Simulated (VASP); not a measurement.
Input of a VASP 6.6.1 run:

File INCAR:

```
PREC = Accurate
ENCUT = 600
EDIFF = 1E-6
ISMEAR = 0
SIGMA = 0.02
LREAL = F
LASPH = T
NELM = 120
ALGO = Normal
ISIF = 2
LWAVE = F
LCHARG = F
GGA = PS
NBANDS = 64
GGA_COMPAT = F
```

Contents of KPOINTS:

```
regular mesh
0
Gamma
  8 8 8
```

File POSCAR:

```
SnO2
1.0
    4.8652597573      0.0000000000      0.0000000000
    0.0000000000      4.8652597573      0.0000000000
    0.0000000000      0.0000000000      4.8652597573
Sn O
4 8
Direct
    0.0000000000      0.5000000000      0.5000000000
    0.5000000000      0.5000000000      0.0000000000
    0.5000000000      0.0000000000      0.5000000000
    0.0000000000      0.0000000000      0.0000000000
    0.3458388085      0.1541611915      0.8458388085
    0.1541611915      0.8458388085      0.3458388085
    0.8458388085      0.3458388085      0.1541611915
    0.6541611915      0.6541611915      0.6541611915
    0.3458388085      0.3458388085      0.3458388085
    0.1541611915      0.6541611915      0.8458388085
    0.8458388085      0.1541611915      0.6541611915
    0.6541611915      0.8458388085      0.1541611915
```

Potentials or basis: VASP PAW PBE potentials, release 64 (Sn_d, O).

Command:

```sh
$ cat potpaw_PBE.64/Sn_d/POTCAR potpaw_PBE.64/O/POTCAR > POTCAR
$ mpirun -np 1 vasp_std > vasp.out
```

Problem. Estimate the largest force.

Solution. 0.006 eV/Å.

Problem. What does it give for the pressure?

Solution. 45.4 GPa.

Problem. Estimate the band gap on the k mesh.

Solution. 2.51 eV (least direct gap 2.65 eV).

Forces in eV/Å, atoms in the order of the input:
```
Sn   0.000  0.000  0.000
Sn   0.000  0.000  0.000
Sn   0.000  0.000  0.000
Sn   0.000  0.000  0.000
O    0.003 -0.003  0.003
O   -0.003  0.003  0.003
O    0.003  0.003 -0.003
O   -0.003 -0.003 -0.003
O    0.003  0.003  0.003
O   -0.003 -0.003  0.003
O    0.003 -0.003 -0.003
O   -0.003  0.003 -0.003
```

Caveat: the cell stands under pressure; the PAW data sets were made with another functional, which shifts forces and pressure a little; spin-orbit coupling is left out, which moves the levels of the heavy elements. A k mesh can miss the band edges.

The PBEsol single point behind this (12 atoms in its input) took 5.5 min (wall time) on one MPI rank of virtual AMD Turin. The host was shared, so the time is rough.
